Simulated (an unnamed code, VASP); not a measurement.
## Two plane-wave programs on Sn5As3

```
Sn As
1.0
     7.89197    0.00000    0.00000
    -3.94599    6.83465    0.00000
     0.00000    0.00000    3.83493
Sn As
5 3
Direct
  0.66667 0.33333 0.50000
  0.33333 0.66667 0.50000
  0.00000 0.22740 0.50000
  0.22740 0.00000 0.50000
  0.77260 0.77260 0.50000
  0.00000 0.66313 0.00000
  0.33687 0.33687 0.00000
  0.66313 0.00000 0.00000
```

Change from the starting cell: species swapped into the Yb3Si5 type (P-62m, No. 189).

Alike in both runs: functional PBE; k mesh 6 × 6 × 8; occupations gaussian, width 0.1 eV; no spin polarisation.

The unnamed code relaxed the structure, and its values are those at the end. VASP's run is a single point on that final structure, the one shown.

|  | VASP | unnamed code |
| --- | --- | --- |
| version | VASP 6.6.1 | unnamed code |
| potentials or method | VASP PAW PBE potentials, release 64 (Sn_d, As) | scalar-relativistic, plane waves, PAW |
| plane-wave cutoff (eV) | 520 | 420 |
| valence electrons in the cell | 85 | 115 |

|  | VASP | unnamed code | unnamed code less VASP |
| --- | --- | --- | --- |
| gap on the k mesh at the Fermi level (eV) | none | none | - |
| pressure (GPa) | 0.0 | 0.0 | +0.02 |
| rms of the force components (eV/Å) | 0.004 | 0.002 | -0.0024 |

A gap of «none» marks a metal or a gap that the smearing closes. VASP's potentials hold 85 valence electrons a cell and the unnamed code's 115, so a difference there can come from the potentials and not from the codes.

Run times:

- unnamed code: 138 s of wall time on 1 thread of an Intel Xeon 6975P-C (Granite Rapids), started by `dft run input.yaml --threads 1 --pin off --max-ram 2560MiB --backend cpu --events-out ev --progress --plain --runs-dir out`.

Each run was timed once on a shared host, so it is rough. The unnamed code's time covers its whole relaxation, of 5 steps. The unnamed code was a development build. These times show the scale of the cost.
